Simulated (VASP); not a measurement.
# RaH2 (Fm-3m) in VASP: notebook

RaH2 is run at these levels: PBEsol; tasks: single point.

Everything below comes from runs of VASP 6.6.1. Logs are shortened: lines on timing, memory, paths and dates and some standing lists are left out, and cuts for length are marked.

### 1 The cell of the first run

The structure is cubic, space group Fm-3m (No. 225). The conventional cell has a = 6.456 Å, b = 6.456 Å, c = 6.456 Å, α = 90.00°, β = 90.00°, γ = 90.00°. Ra (site symmetry m-3m) has 8 H at 2.80 Å within 3.7 Å. Within 3.7 Å of H (site symmetry -43m) lie 4 Ra at 2.80 Å and 6 H at 3.23 Å.

### 2 Single point, PBEsol

INCAR reads:

```
PREC = Accurate
ENCUT = 500
EDIFF = 1E-6
ISMEAR = -1
SIGMA = 0.005
LREAL = F
LASPH = T
NELM = 120
ALGO = Normal
ISIF = 2
LWAVE = F
LCHARG = F
GGA = PS
NBANDS = 13
GGA_COMPAT = F
```

KPOINTS reads:

```
regular mesh
0
Gamma
  6 6 6
```

POSCAR reads:

```
RaH2
1.0
    0.0000000000      3.2281081381      3.2281081381
    3.2281081381      0.0000000000      3.2281081381
    3.2281081381      3.2281081381      0.0000000000
Ra H
1 2
Direct
    0.0000000000      0.0000000000      0.0000000000
    0.2500000000      0.2500000000      0.2500000000
    0.7500000000      0.7500000000      0.7500000000
```

Potentials or basis: VASP PAW PBE potentials, release 64 (Ra_sv, H).

On the command line:

```
$ cat potpaw_PBE.64/Ra_sv/POTCAR potpaw_PBE.64/H/POTCAR > POTCAR
$ mpirun -np 1 vasp_std > vasp.out
```

OUTCAR:

```text
PREC = Accurate
   ENCUT = 500
   EDIFF = 1E-6
   ISMEAR = -1
   LREAL = F
   LASPH = T
   NELM = 120
   ISIF = 2
   GGA = PS

 ion  position               nearest neighbor table
   1  0.000  0.000  0.000-
   2  0.250  0.250  0.250-
   3  0.750  0.750  0.750-

  LATTYP: Found a face centered cubic cell.
 ALAT       =     6.4562162762

  Lattice vectors:

 A1 = (   0.0000000000,   3.2281081381,   3.2281081381)
 A2 = (   3.2281081381,   0.0000000000,   3.2281081381)
 A3 = (   3.2281081381,   3.2281081381,   0.0000000000)

Analysis of symmetry for initial positions (statically):
=====================================================================
 Subroutine PRICEL returns:
 Original cell was already a primitive cell.

 Routine SETGRP: Setting up the symmetry group for a
 face centered cubic supercell.

 Subroutine GETGRP returns: Found 48 space group operations
 (whereof 48 operations were pure point group operations)
 out of a pool of 48 trial point group operations.

The static configuration has the point symmetry O_h .

Analysis of symmetry for dynamics (positions and initial velocities):
=====================================================================
 Subroutine PRICEL returns:
 Original cell was already a primitive cell.

 Routine SETGRP: Setting up the symmetry group for a
 face centered cubic supercell.

 Subroutine GETGRP returns: Found 48 space group operations
 (whereof 48 operations were pure point group operations)
 out of a pool of 48 trial point group operations.

The dynamic configuration has the point symmetry O_h .

 Subroutine INISYM returns: Found 48 space group operations
 (whereof 48 operations are pure point group operations),
 and found     1 'primitive' translations

----------------------------------------------------------------------------------------

                                     Primitive cell

  volume of cell :      67.2782

  direct lattice vectors                    reciprocal lattice vectors
     0.000000000  3.228108138  3.228108138    -0.154889483  0.154889483  0.154889483
     3.228108138  0.000000000  3.228108138     0.154889483 -0.154889483  0.154889483
     3.228108138  3.228108138  0.000000000     0.154889483  0.154889483 -0.154889483

  length of vectors
     4.565234310  4.565234310  4.565234310     0.268276454  0.268276454  0.268276454

  position of ions in fractional coordinates (direct lattice)
     0.000000000  0.000000000  0.000000000
     0.250000000  0.250000000  0.250000000
     0.750000000  0.750000000  0.750000000

  ion indices of the primitive-cell ions
   primitive index   ion index
                 1           1
                 2           2
                 3           3

----------------------------------------------------------------------------------------

 KPOINTS: regular mesh

Automatic generation of k-mesh.
 Grid dimensions read from file:
 generate k-points for:    6    6    6

 Generating k-lattice:

  Cartesian coordinates                     Fractional coordinates (reciprocal lattice)
    -0.025814914  0.025814914  0.025814914     0.166666667  0.000000000  0.000000000
     0.025814914 -0.025814914  0.025814914     0.000000000  0.166666667  0.000000000
     0.025814914  0.025814914 -0.025814914     0.000000000  0.000000000  0.166666667

  Length of vectors
     0.044712742  0.044712742  0.044712742

  Shift w.r.t. Gamma in fractional coordinates (k-lattice)
     0.000000000  0.000000000  0.000000000

 Subroutine IBZKPT returns following result:
 ===========================================

 Found     16 irreducible k-points:

 Following reciprocal coordinates:
            Coordinates               Weight
  0.000000  0.000000  0.000000      1.000000
  0.166667  0.000000  0.000000      8.000000
  0.333333  0.000000  0.000000      8.000000
  0.500000  0.000000  0.000000      4.000000
  0.166667  0.166667  0.000000      6.000000
  0.333333  0.166667  0.000000     24.000000
[... 8 lines left out ...]
 -0.333333  0.333333  0.166667     24.000000
 -0.333333  0.500000  0.166667     12.000000
   k-points           NKPTS =     16   k-points in BZ     NKDIM =     16   number of bands    NBANDS=     13
   number of dos      NEDOS =    301   number of ions     NIONS =      3
   total plane-waves  NPLWV =  46656
   dimension x,y,z NGX =    36 NGY =   36 NGZ =   36
   dimension x,y,z NGXF=    72 NGYF=   72 NGZF=   72
   ions per type =               1   2
   NGX,Y,Z   is equivalent  to a cutoff of  13.11, 13.11, 13.11 a.u.
   NGXF,Y,Z  is equivalent  to a cutoff of  26.22, 26.22, 26.22 a.u.
 SYSTEM =  unknown system
   PREC   = accura    normal or accurate (medium, high low for compatibility)
   ISTART =      0    job   : 0-new  1-cont  2-samecut
   ICHARG =      2    charge: 1-file 2-atom 10-const
   ISPIN  =      1    spin polarized calculation?
   LNONCOLLINEAR =      F non collinear calculations
   LSORBIT =      F    spin-orbit coupling
   LASPH  =      T    aspherical Exc in radial PAW
   ENCUT  =  500.0 eV  36.75 Ry    6.06 a.u.   8.32  8.32  8.32*2*pi/ulx,y,z
   NELM   =    120;   NELMIN=  2; NELMDL= -5     # of ELM steps
   EDIFF  = 0.1E-05   stopping-criterion for ELM
   LREAL  =      F    real-space projection
   EDIFFG = 0.1E-04   stopping-criterion for IOM
   NSW    =      0    number of steps for IOM
   IBRION =     -1    ionic relax: 0-MD 1-quasi-New 2-CG
   NFREE  =      0    steps in history (QN), initial steepest desc. (CG)
   ISIF   =      2    stress and relaxation
   ISYM   =      2    0-nonsym 1-usesym 2-fastsym
   POTIM  = 0.5000    time-step for ionic-motion
   TEBEG  =    0.0;   TEEND  =   0.0 temperature during run
   PSTRESS=    0.0 pullay stress
   NELECT =      12.0000    total number of electrons
   NUPDOWN=      -1.0000    fix difference up-down
   EMIN   =  10.00;   EMAX   =-10.00  energy-range for DOS
   EFERMI =   0.00;   METHOD = LEGACY
   ISMEAR =    -1;   SIGMA  =   0.01  broadening in eV -4-tet -1-fermi 0-gaus
   EFERMI_NEDOS =   21; number of points for ismear=-14 and -15
   IALGO  =     38    algorithm
   IMIX   =      4    mixing-type and parameters
     AMIX     =   0.40;   BMIX     =  1.00
     AMIX_MAG =   1.60;   BMIX_MAG =  1.00
  volume/ion in A,a.u.               =      22.43       151.34
  Fermi-wavevector in a.u.,A,eV,Ry     =   0.921532  1.741443 11.554361  0.849222
  Thomas-Fermi vector in A             =   2.046959
   LORBIT       =      0    0 simple, 1 ext, 2 COOP (PROOUT), +10 PAW based schemes
   GGA     = PS    functional components
   LHFCALC =     F    Hartree Fock is set to
   AEXX    =    0.0000 exact exchange contribution
   IVDW    =     0    specifies the selected vdW correction
   LEPSILON=     F    determine dielectric tensor
   LRPA    =     F    only Hartree local field effects (RPA)
 non-spin polarized calculation
  energy-cutoff  :      500.00
  volume of cell :       67.28
 maximum number of plane-waves:      1724
 NGX is ok and might be reduce to    36
   NGX = 17   NGY = 17   NGZ = 17

 number of electron      12.0000001 magnetization

 Free energy of the ion-electron system (eV)
  ---------------------------------------------------
  ext. energy  EPLUGINS =         0.00000000
  ---------------------------------------------------
  free energy    TOTEN  =        -9.28524827 eV

  energy without entropy =       -9.28524827  energy(sigma->0) =       -9.28524827

 E-fermi :   1.1458     XC(G=0):  -8.0520

 val. band max:        0.9799823017   @ k =   0.0000   0.0000   0.0000
 cond. band min:       2.3187553763   @ k =   0.5000   0.5000   0.0000
 fundamental gap:      1.3387730746
 Fermi energy:         1.1458004633

 k-point     1 :       0.0000    0.0000    0.0000
  band No.  band energies     occupation
      1     -27.3760      2.00000
      2      -8.8567      2.00000
      3      -8.8567      2.00000
      4      -8.8567      2.00000
      5      -2.5118      2.00000
      6       0.9800      2.00000
      7       4.8937      0.00000
      8       4.8937      0.00000
      9       4.8937      0.00000
     10       7.2189      0.00000
     11       7.2189      0.00000
     12       8.6137      0.00000
     13       8.9235      0.00000

 k-point     2 :       0.1667    0.0000    0.0000
  band No.  band energies     occupation
      1     -27.3679      2.00000
      2      -9.0866      2.00000
      3      -8.8801      2.00000
      4      -8.8801      2.00000
      5      -2.0220      2.00000
      6       0.5495      2.00000
      7       5.0902      0.00000
      8       5.0902      0.00000
      9       5.7780      0.00000
     10       6.7591      0.00000
     11       6.7591      0.00000
     12       7.4272      0.00000
     13       9.8769      0.00000

 k-point     3 :       0.3333    0.0000    0.0000
  band No.  band energies     occupation
      1     -27.3515      2.00000
      2      -9.4839      2.00000
      3      -8.9261      2.00000
      4      -8.9261      2.00000
      5      -1.3274      2.00000
      6       0.4193      2.00000
      7       5.0657      0.00000
      8       5.0657      0.00000
      9       5.9545      0.00000
     10       7.2178      0.00000
     11       7.2178      0.00000
     12       8.4449      0.00000
     13      10.1404      0.00000

 k-point     4 :       0.5000    0.0000    0.0000
  band No.  band energies     occupation
      1     -27.3432      2.00000
      2      -9.6599      2.00000
      3      -8.9487      2.00000
      4      -8.9487      2.00000
      5      -1.2655      2.00000
      6       0.8335      2.00000
      7       4.9118      0.00000
      8       4.9118      0.00000
      9       5.8960      0.00000
     10       8.0890      0.00000
     11       8.6785      0.00000
     12       8.6785      0.00000
     13       9.0132      0.00000

 k-point     5 :       0.1667    0.1667    0.0000
  band No.  band energies     occupation
      1     -27.3652      2.00000
      2      -9.0961      2.00000
      3      -8.9205      2.00000
      4      -8.9205      2.00000
      5      -1.8264      2.00000
      6       0.3728      2.00000
      7       5.2945      0.00000
      8       5.2945      0.00000
      9       5.3762      0.00000
     10       6.1022      0.00000
     11       7.4768      0.00000
     12       8.4961      0.00000
     13       9.4282      0.00000
[... 129 lines left out ...]
 k-point    14 :       0.5000    0.3333    0.1667
  band No.  band energies     occupation
      1     -27.3405      2.00000
      2      -9.4822      2.00000
      3      -9.1753      2.00000
      4      -9.0131      2.00000
      5      -0.2887      2.00000
      6      -0.1689      2.00000
      7       3.6318      0.00000
      8       5.7625      0.00000
      9       6.5821      0.00000
     10       7.8099      0.00000
     11       8.8073      0.00000
     12       8.9760      0.00000
     13       9.6596      0.00000

 k-point    15 :      -0.3333    0.3333    0.1667
  band No.  band energies     occupation
      1     -27.3351      2.00000
      2      -9.4861      2.00000
      3      -9.2929      2.00000
      4      -9.0511      2.00000
      5      -0.2998      2.00000
      6       0.2297      2.00000
      7       3.5694      0.00000
      8       5.2151      0.00000
      9       6.8655      0.00000
     10       8.1850      0.00000
     11       8.8655      0.00000
     12       9.0166      0.00000
     13      10.3381      0.00000

 k-point    16 :      -0.3333    0.5000    0.1667
  band No.  band energies     occupation
      1     -27.3323      2.00000
      2      -9.5309      2.00000
      3      -9.2555      2.00000
      4      -9.1132      2.00000
      5      -0.3291      2.00000
      6       0.4448      2.00000
      7       2.9493      0.00000
      8       5.4912      0.00000
      9       8.0019      0.00000
     10       8.4558      0.00000
     11       9.0087      0.00000
     12       9.0112      0.00000
     13      10.4778      0.00000

------------------------ aborting loop because EDIFF is reached ----------------------------------------

  FORCE on cell =-STRESS in cart. coord.  units (eV):
  Direction    XX          YY          ZZ          XY          YZ          ZX
  --------------------------------------------------------------------------------------
  -------------------------------------------------------------------------------------
  Total       -0.0271390     -0.0271390     -0.0271390     -0.0000000     -0.0000000      0.0000000
  in kB       -0.6462953     -0.6462953     -0.6462953     -0.0000000     -0.0000000      0.0000000
  external PRESSURE =      -0.6462953 kB  Pullay stress =       0.0000000 kB

 VOLUME and BASIS-vectors are now :
 -----------------------------------------------------------------------------
  energy-cutoff  :      500.00
  volume of cell :       67.28
      direct lattice vectors                 reciprocal lattice vectors
     0.000000000  3.228108138  3.228108138    -0.154889483  0.154889483  0.154889483
     3.228108138  0.000000000  3.228108138     0.154889483 -0.154889483  0.154889483
     3.228108138  3.228108138  0.000000000     0.154889483  0.154889483 -0.154889483

 POSITION                                       TOTAL-FORCE (eV/Angst)
 -----------------------------------------------------------------------------------
      0.00000      0.00000      0.00000        -0.000000      0.000000     -0.000000
      1.61405      1.61405      1.61405         0.000000      0.000000      0.000000
      4.84216      4.84216      4.84216        -0.000000     -0.000000     -0.000000
 -----------------------------------------------------------------------------------
    total drift:                               -0.000000      0.000000      0.000000

  FREE ENERGIE OF THE ION-ELECTRON SYSTEM (eV)
  ---------------------------------------------------
  free  energy   TOTEN  =        -9.2852482746 eV

  energy  without entropy=       -9.2852482746  energy(sigma->0) =       -9.28524827
```

Wall time 24 s (1 thread of Intel Xeon Platinum 8488C (Sapphire Rapids), shared host); peak memory 0.21 GiB.

What came out:

```yaml
Free_energy: -9.2852 eV
Pressure: -0.1 GPa
Band_gap_on_the_k_mesh: 1.34 eV (least direct gap 1.48 eV)
```

Levels at points of the mesh, in eV from the valence-band top:
```tsv
k point	band 4	band 5	band 6	band 7	band 8	band 9
(0.00, 0.00, 0.00)	-9.84	-3.49	0.00	3.91	3.91	3.91
(0.50, 0.00, 0.00)	-9.93	-2.25	-0.15	3.93	3.93	4.92
(0.50, 0.50, 0.00)	-10.08	-1.70	-0.15	1.34	6.82	6.82
```

Caveat: the PAW data sets were made with another functional, which shifts forces and pressure a little; spin-orbit coupling is left out, which moves the levels of the heavy elements.

(Continued in part 2 of 3.)
